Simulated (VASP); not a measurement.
# Ge: relaxation of cell and atoms with PBEsol

The system is Ge.

```
Ge
1.0
     4.05816    0.00000    0.00000
    -2.02908    3.51447    0.00000
     0.00000    0.00000    6.69253
Ge
4
Direct
  0.66667 0.33333 0.06279
  0.33333 0.66667 0.56279
  0.66667 0.33333 0.43721
  0.33333 0.66667 0.93721
```

This isn't the form of Ge at room conditions, which is diamond.

```json
{
  "Program": "VASP 6.6.1",
  "Task": "relaxation of cell and atoms",
  "Functional": "PBEsol",
  "Potentials or basis": "VASP PAW PBE potentials, release 64 (Ge_d)",
  "Cutoff": "600 eV",
  "k mesh": "12 × 12 × 6",
  "Occupations": "gaussian, width 0.1 eV",
  "Spin": "no spin polarisation",
  "Dipole correction": "no",
  "Further INCAR settings": "ALGO = Normal; EDIFF = 1e-06; IBRION = 2; EDIFFG = -0.005; NSW = 70; ISIF = 3"
}
```

The relaxed volume is 22.80 Å³/atom. The relaxed cell is a = 3.997 Å, b = 3.997 Å, c = 6.592 Å, α = 90.00°, β = 90.00°, γ = 120.00°. The space group after relaxing (to 0.1 Å) is P6_3/mmc (No. 194) and the energy gained by relaxing is 9.7 meV/atom. The ionic steps are 9. The pressure after relaxing is 0.0 GPa. The largest force after relaxing is 0.004 eV/Å. The band gap on the k mesh is zero (bands 28 and 29 overlap by 0.03 eV).

Forces on the atoms (eV/Å):
```
Ge   0.000  0.000  0.004
Ge   0.000  0.000  0.004
Ge   0.000  0.000 -0.004
Ge   0.000  0.000 -0.004
```

Step by step:
```csv
step,energy change (eV),largest force (eV/Å),pressure (GPa),volume (Å³)
1,0.0000,0.0096,-2.81,95.45
2,-0.0341,0.0202,1.10,89.79
3,-0.0386,0.0120,0.10,91.19
4,-0.0386,0.0119,-0.21,91.33
5,-0.0386,0.0009,0.06,91.30
6,-0.0386,0.0020,-0.07,91.30
7,-0.0386,0.0000,-0.13,91.30
8,-0.0386,0.0028,-0.08,91.26
9,-0.0386,0.0045,0.01,91.20
```

Final structure:
```yaml
crystal:
  lattice:
    - [3.99700, 0.00000, 0.00000]
    - [-1.99850, 3.46151, 0.00000]
    - [0.00000, 0.00000, 6.59175]
  atoms:
    - { symbol: Ge, position: [0.66667, 0.33333, 0.06281] }
    - { symbol: Ge, position: [0.33333, 0.66667, 0.56281] }
    - { symbol: Ge, position: [0.66667, 0.33333, 0.43719] }
    - { symbol: Ge, position: [0.33333, 0.66667, 0.93719] }
```

Levels at points of the mesh, in eV from the Fermi level:
| k point | band 26 | band 27 | band 28 | band 29 | band 30 | band 31 |
| --- | --- | --- | --- | --- | --- | --- |
| (0.00, 0.00, 0.00) | -0.17 | -0.17 | -0.04 | 0.10 | 0.10 | 2.22 |
| (0.50, 0.00, 0.00) | -3.10 | -2.86 | -1.47 | 0.44 | 1.59 | 3.48 |
| (0.00, 0.00, 0.50) | -0.88 | -0.88 | -0.88 | 0.62 | 0.62 | 3.33 |
| (0.50, 0.00, 0.50) | -2.58 | -2.44 | -2.44 | 0.45 | 0.45 | 2.03 |

Wall time 15 min on 1 thread of Intel(R) Xeon(R) Platinum 8488C (Sapphire Rapids), on a shared host, peak memory 0.37 GiB.

Caveat: semilocal functionals underestimate gaps, and a narrow one can read as zero; the PAW data sets were made with another functional, which shifts forces and pressure a little.
